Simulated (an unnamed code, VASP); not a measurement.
# Two plane-wave programs on ZrO2

```
CELL_PARAMETERS angstrom
0.00000 2.55794 2.55794
2.55794 0.00000 2.55794
2.55794 2.55794 0.00000
ATOMIC_POSITIONS crystal
Zr 0.00000 0.00000 0.00000
O 0.25000 0.25000 0.25000
O 0.75000 0.75000 0.75000
```

Alike in both runs: functional PBE; k mesh 8 × 8 × 8; occupations gaussian, width 0.02 eV; no spin polarisation.

The unnamed code relaxed the structure, and its values are those at the end. VASP's run is a single point on that final structure, the one shown.

|  | VASP | unnamed code |
| --- | --- | --- |
| version | VASP 6.6.1 | unnamed code |
| potentials or method | VASP PAW PBE potentials, release 64 (Zr_sv, O) | scalar-relativistic, plane waves, PAW |
| plane-wave cutoff (eV) | 600 | 420 |
| valence electrons in the cell | 24 | 24 |

The unnamed code gave:

```
gap on the k mesh at the Fermi level (eV) : 3.32
least direct gap on the mesh (eV)         : 3.75
pressure (GPa)                            : 0.0
```

Task: What did VASP give for the same quantities?

Result: gap on the k mesh at the Fermi level (eV): 3.31; least direct gap on the mesh (eV): 3.74; pressure (GPa): 0.1.

The functional is the same, so the differences come from potentials, cutoffs and numerics.

Cost of the runs:

- unnamed code: 3.3 s of wall time on 2 threads of an AMD EPYC 7R13 (Zen 3), started by `dft run input.yaml --threads 2 --pin off --max-ram 32768MiB --backend cpu --events-out ev --progress --plain --runs-dir out`.

Each time is that of a single run on a host shared with other jobs, which can slow it. The unnamed code's time covers its whole relaxation, of 7 steps. The unnamed code was a development build.
